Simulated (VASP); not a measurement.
## Ga2AsP: single point with r2SCAN

Crystal: Ga2AsP.

```xyz
4
Lattice="3.9703 0.0000 0.0000 0.0000 3.9703 0.0000 0.0000 0.0000 5.6082" Properties=species:S:1:pos:R:3 pbc="T T T"
P     0.0000    0.0000    0.0000
Ga    0.0000    1.9851    4.2539
Ga    1.9851    0.0000    1.3542
As    1.9851    1.9851    2.8041
```

```yaml
Program: VASP 6.6.1
Task: single point
Functional: r2SCAN
Potentials_or_basis: VASP PAW PBE potentials, release 64 (P, Ga_d, As)
Cutoff: 520 eV
k_mesh: 6 × 6 × 4
Occupations: gaussian, width 0.01 eV
Spin: no spin polarisation
```

```json
{
 "Pressure": "-2.2 GPa",
 "Largest force": "0.012 eV/Å",
 "Band gap on the k mesh": "1.33 eV"
}
```

Forces in eV/Å, atoms in the order of the input:
```
P    0.000  0.000  0.000
Ga   0.000  0.000  0.012
Ga   0.000  0.000 -0.012
As   0.000  0.000  0.000
```

Levels at points of the mesh, in eV from the valence-band top:
```tsv
k point	band 14	band 15	band 16	band 17	band 18	band 19	band 20	band 21	band 22	band 23
(0.00, 0.00, 0.00)	-2.73	-2.73	-0.03	0.00	0.00	1.33	1.88	1.96	4.09	4.09
(0.50, 0.00, 0.00)	-5.47	-3.37	-3.33	-1.52	-0.96	2.96	3.45	5.92	5.93	6.04
(0.50, 0.50, 0.00)	-6.86	-2.81	-2.69	-2.69	-2.58	1.62	2.02	2.02	2.13	10.40
(0.00, 0.00, 0.50)	-3.84	-1.97	-1.97	-1.44	-1.44	2.13	2.52	3.72	3.88	6.91
(0.50, 0.00, 0.50)	-6.56	-1.46	-1.17	-1.13	-0.86	1.54	1.57	4.79	4.89	5.06
(0.50, 0.50, 0.50)	-6.66	-3.54	-3.54	-3.38	-3.34	4.97	4.98	4.98	5.08	6.11
```

Run time: 3.6 min on 1 thread of Intel(R) Xeon(R) 6975P-C (Granite Rapids) (shared host), peak memory 0.24 GiB.

Caveat: the PAW data sets were made with another functional, which shifts forces and pressure a little. A k mesh can miss the band edges.
